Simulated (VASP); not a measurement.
# Ru (P6_3/mmc) in VASP: further runs, part 2 of 2

VASP 6.6.1. Earlier steps stand in the parts before.

### Step 3. Vibrations by perturbation theory, PBE

This run uses another cell than the first one, of 13.57 Å³/atom.

INCAR reads:

```
SYSTEM = Ru
PREC = Accurate
ENCUT = 520
EDIFF = 1E-8
ISMEAR = 1
SIGMA = 0.1
LREAL = .False.
LASPH = .True.
NELM = 60
ALGO = Normal
ISIF = 2
LWAVE = .False.
LCHARG = .True.
GGA = PE
IBRION = 8
NSW = 1
```

KPOINTS reads:

```
regular mesh
0
Gamma
  14 14 8
  0 0 0
```

POSCAR reads:

```
Ru
1.0
    2.7058000000      0.0000000000      0.0000000000
   -1.3529000000      2.3432920000      0.0000000000
    0.0000000000      0.0000000000      4.2819000000
Ru
2
Direct
    0.3333333333      0.6666666667      0.2500000000
    0.6666666667      0.3333333333      0.7500000000
```

Potentials or basis: VASP PAW PBE potentials, release 64 (Ru_pv).

The run is started by

```
$ cat potpaw_PBE.64/Ru_pv/POTCAR > POTCAR
$ mpirun -np 1 vasp_std > vasp.out
```

OUTCAR:

```text
SYSTEM = Ru
   PREC = Accurate
   ENCUT = 520
   EDIFF = 1E-8
   ISMEAR = 1
   LREAL = .False.
   LASPH = .True.
   NELM = 60
   ISIF = 2
   GGA = PE
   IBRION = 8
   NSW = 1

 ion  position               nearest neighbor table
   1  0.333  0.667  0.250-   2 2.65   2 2.65   2 2.65   2 2.65   2 2.65   2 2.65
   2  0.667  0.333  0.750-   1 2.65   1 2.65   1 2.65   1 2.65   1 2.65   1 2.65

  LATTYP: Found a hexagonal cell.
 ALAT       =     2.7058000000
 C/A-ratio  =     1.5824894671

  Lattice vectors:

 A1 = (   2.7058000000,   0.0000000000,   0.0000000000)
 A2 = (  -1.3529000000,   2.3432920000,   0.0000000000)
 A3 = (   0.0000000000,   0.0000000000,   4.2819000000)

Analysis of symmetry for initial positions (statically):
=====================================================================
 Subroutine PRICEL returns:
[... 742 lines left out ...]
    -0.06689  0.00000 -0.00000
     0.00000 -0.06689  0.00000
    -0.00000 -0.00000  0.13980

 INTERNAL STRAIN TENSOR FOR ION    2 for displacements in x,y,z  (eV/Angst):
          X           Y           Z          XY          YZ          ZX
  --------------------------------------------------------------------------------
  x     0.00000     0.00000     0.00000     5.00777     0.00000     0.00000
  y     5.00777    -5.00777     0.00000     0.00000     0.00000     0.00000
  z    -0.00000     0.00000     0.00000     0.00000    -0.00000    -0.00000

 SECOND DERIVATIVES (NOT SYMMETRIZED)
 ------------------------------------
               1X          1Y          1Z          2X          2Y          2Z
  1X    -5.449922    0.000000    0.000000    5.449922    0.000000    0.000000
  1Y     0.000000   -5.449924    0.000000    0.000000    5.449924    0.000000
  1Z    -0.000000    0.000000  -12.785160    0.000000   -0.000000   12.785160
  2X     5.449922    0.000000    0.000000   -5.449922    0.000000    0.000000
  2Y     0.000000    5.449924    0.000000    0.000000   -5.449924    0.000000
  2Z     0.000000   -0.000000   12.785160   -0.000000    0.000000  -12.785160

 Eigenvectors and eigenvalues of the dynamical matrix
 ----------------------------------------------------

   1 f  =    7.863351 THz    49.406893 2PiTHz  262.293166 cm-1    32.520193 meV
             X         Y         Z           dx          dy          dz
     -0.000000  1.562195  1.070475    -0.000000    0.000000   -0.707107
      1.352900  0.781097  3.211425     0.000000    0.000000    0.707107
[... 16 lines left out ...]
   5 f  =    0.000000 THz     0.000000 2PiTHz    0.000000 cm-1     0.000000 meV
             X         Y         Z           dx          dy          dz
     -0.000000  1.562195  1.070475     0.000000   -0.000000    0.707107
      1.352900  0.781097  3.211425    -0.000000    0.000000    0.707107

   6 f/i=    0.000000 THz     0.000000 2PiTHz    0.000002 cm-1     0.000000 meV
             X         Y         Z           dx          dy          dz
     -0.000000  1.562195  1.070475     0.121852    0.696529    0.000000
      1.352900  0.781097  3.211425     0.121852    0.696529    0.000000

--------------------------------------------------------------------------------------------------------

 ELASTIC MODULI CONTR FROM IONIC RELAXATION (kBar)
 Direction    XX          YY          ZZ          XY          YZ          ZX
 --------------------------------------------------------------------------------
 XX        -271.5498    271.5499     -0.0000     -0.0000     -0.0000     -0.0000
 YY         271.5499   -271.5500      0.0000      0.0000      0.0000      0.0000
 ZZ          -0.0000      0.0000     -0.0000     -0.0000      0.0000      0.0000
 XY          -0.0000      0.0000     -0.0000   -271.5499      0.0000      0.0000
 YZ          -0.0000      0.0000      0.0000      0.0000     -0.0000     -0.0000
 ZX          -0.0000      0.0000      0.0000      0.0000     -0.0000     -0.0000
 --------------------------------------------------------------------------------
```

OSZICAR:

```text
N       E                     dE             d eps       ncg     rms          rms(c)
DAV:   1     0.285672874637E+03    0.28567E+03   -0.18094E+04  4320   0.173E+03
DAV:   2    -0.130892433630E+02   -0.29876E+03   -0.29299E+03  4554   0.495E+02
DAV:   3    -0.197383087357E+02   -0.66491E+01   -0.64696E+01  4502   0.794E+01
[... 60 lines left out ...]
RMM:  20    -0.741385117430E+00   -0.16645E-07   -0.52249E-07  7172   0.207E-05    0.134E-06
RMM:  21    -0.741385079079E+00    0.38351E-07   -0.12797E-07  7297   0.176E-05    0.191E-06
RMM:  22    -0.741385090218E+00   -0.11140E-07   -0.25786E-07  7032   0.155E-05    0.212E-06
RMM:  23    -0.741385072398E+00    0.17820E-07   -0.66864E-08  6907   0.140E-05    0.223E-06
RMM:  24    -0.741385076409E+00   -0.40115E-08   -0.11249E-07  6809   0.131E-05    0.233E-06
RMM:  25    -0.741385067927E+00    0.84828E-08   -0.37049E-08  7030   0.125E-05    0.255E-06
 Linear response finished
```

It took 8.8 min on 1 thread of Intel Xeon 6975P-C (Granite Rapids), shared host; peak memory 0.52 GiB.

Results:

```
Highest phonon frequency at Γ : 262 cm⁻¹
```

Phonon frequencies in cm⁻¹ (negative: imaginary):
```
              q point        frequencies
(0.000, 0.000, 0.000)  0 0 0 171 171 262
```

Caveat: the cell stands under pressure or tension, which shifts response properties.

### Step 4. Vibrations by perturbation theory, PBE

This run uses another cell than the first one, of 13.71 Å³/atom.

INCAR reads:

```
PREC = Accurate
ENCUT = 520
EDIFF = 1E-8
ISMEAR = 1
SIGMA = 0.1
LREAL = F
LASPH = T
NELM = 100
ALGO = Normal
ISIF = 2
LWAVE = F
LCHARG = F
GGA = PE
NBANDS = 21
IBRION = 8
NSW = 1
```

KPOINTS reads:

```
regular mesh
0
Gamma
  14 14 8
```

POSCAR reads:

```
Ru
1.0
    2.7147894348      0.0000000000      0.0000000000
   -1.3573947174      2.3510770804      0.0000000000
    0.0000000000      0.0000000000      4.2961256859
Ru
2
Direct
    0.3333333333      0.6666666667      0.2500000000
    0.6666666667      0.3333333333      0.7500000000
```

Potentials or basis: VASP PAW PBE potentials, release 64 (Ru_pv).

The run is started by

```
$ cat potpaw_PBE.64/Ru_pv/POTCAR > POTCAR
$ mpirun -np 1 vasp_std > vasp.out
```

OUTCAR:

```text
PREC = Accurate
   ENCUT = 520
   EDIFF = 1E-8
   ISMEAR = 1
   LREAL = F
   LASPH = T
   NELM = 100
   ISIF = 2
   GGA = PE
   IBRION = 8
   NSW = 1

 ion  position               nearest neighbor table
   1  0.333  0.667  0.250-   2 2.66   2 2.66   2 2.66   2 2.66   2 2.66   2 2.66
   2  0.667  0.333  0.750-   1 2.66   1 2.66   1 2.66   1 2.66   1 2.66   1 2.66

  LATTYP: Found a hexagonal cell.
 ALAT       =     2.7147894348
 C/A-ratio  =     1.5824894671

  Lattice vectors:

 A1 = (   2.7147894348,   0.0000000000,   0.0000000000)
[... 837 lines left out ...]
  2Y     0.000000    5.277911    0.000000    0.000000   -5.277911    0.000000
  2Z     0.000000    0.000000   12.085610    0.000000   -0.000000  -12.085610

 Eigenvectors and eigenvalues of the dynamical matrix
 ----------------------------------------------------

   1 f  =    7.645200 THz    48.036211 2PiTHz  255.016436 cm-1    31.617994 meV
             X         Y         Z           dx          dy          dz
     -0.000000  1.567385  1.074031    -0.000000   -0.000000   -0.707107
      1.357395  0.783692  3.222094     0.000000   -0.000000    0.707107
[... 16 lines left out ...]
   5 f  =    0.000000 THz     0.000000 2PiTHz    0.000000 cm-1     0.000000 meV
             X         Y         Z           dx          dy          dz
     -0.000000  1.567385  1.074031     0.183363    0.681356   -0.046179
      1.357395  0.783692  3.222094     0.183363    0.681356   -0.046179

   6 f/i=    0.000000 THz     0.000000 2PiTHz    0.000002 cm-1     0.000000 meV
             X         Y         Z           dx          dy          dz
     -0.000000  1.567385  1.074031    -0.003603   -0.046848   -0.705544
      1.357395  0.783692  3.222094    -0.003603   -0.046848   -0.705544

--------------------------------------------------------------------------------------------------------

 ELASTIC MODULI CONTR FROM IONIC RELAXATION (kBar)
 Direction    XX          YY          ZZ          XY          YZ          ZX
 --------------------------------------------------------------------------------
 XX        -255.4318    255.4319      0.0000     -0.0000      0.0000      0.0000
 YY         255.4319   -255.4320     -0.0000      0.0000      0.0000      0.0000
 ZZ           0.0000     -0.0000     -0.0000      0.0000      0.0000      0.0000
 XY          -0.0000      0.0000      0.0000   -255.4319      0.0000      0.0000
 YZ           0.0000      0.0000      0.0000      0.0000      0.0000      0.0000
 ZX           0.0000      0.0000      0.0000      0.0000      0.0000      0.0000
 --------------------------------------------------------------------------------
```

stdout:

```text
POSCAR found type information on POSCAR Ru
 POSCAR found :  1 types and       2 ions
 scaLAPACK will be used
 LDA part: xc-table for (Slater+PW92), standard interpolation
 POSCAR, INCAR and KPOINTS ok, starting setup
 FFT: planning ... GRIDC
 FFT: planning ... GRID_SOFT
 FFT: planning ... GRID
 WAVECAR not read
 entering main loop
 Linear response reoptimize wavefunctions to high precision
 Linear response DOF=           2
 Linear response progress:
 first order change of Fermi-energy   0.51684E-05
 force on displaced ion       1 direction 1 :  -5.278  -0.000   0.000
 Linear response progress:
 first order change of Fermi-energy   0.10030E-03
 force on displaced ion       1 direction 3 :  -0.000   0.000 -12.086
 Linear response finished
```

Wall time 8.5 min (1 thread of Intel Xeon 6975P-C (Granite Rapids), shared host); peak memory 0.58 GiB.

Results:

| Quantity | Value |
| --- | --- |
| Highest phonon frequency at Γ | 255 cm⁻¹ |

Phonon frequencies in cm⁻¹ (negative: imaginary):
```
              q point        frequencies
(0.000, 0.000, 0.000)  0 0 0 169 169 255
```

Caveat: the cell stands under pressure or tension, which shifts response properties.
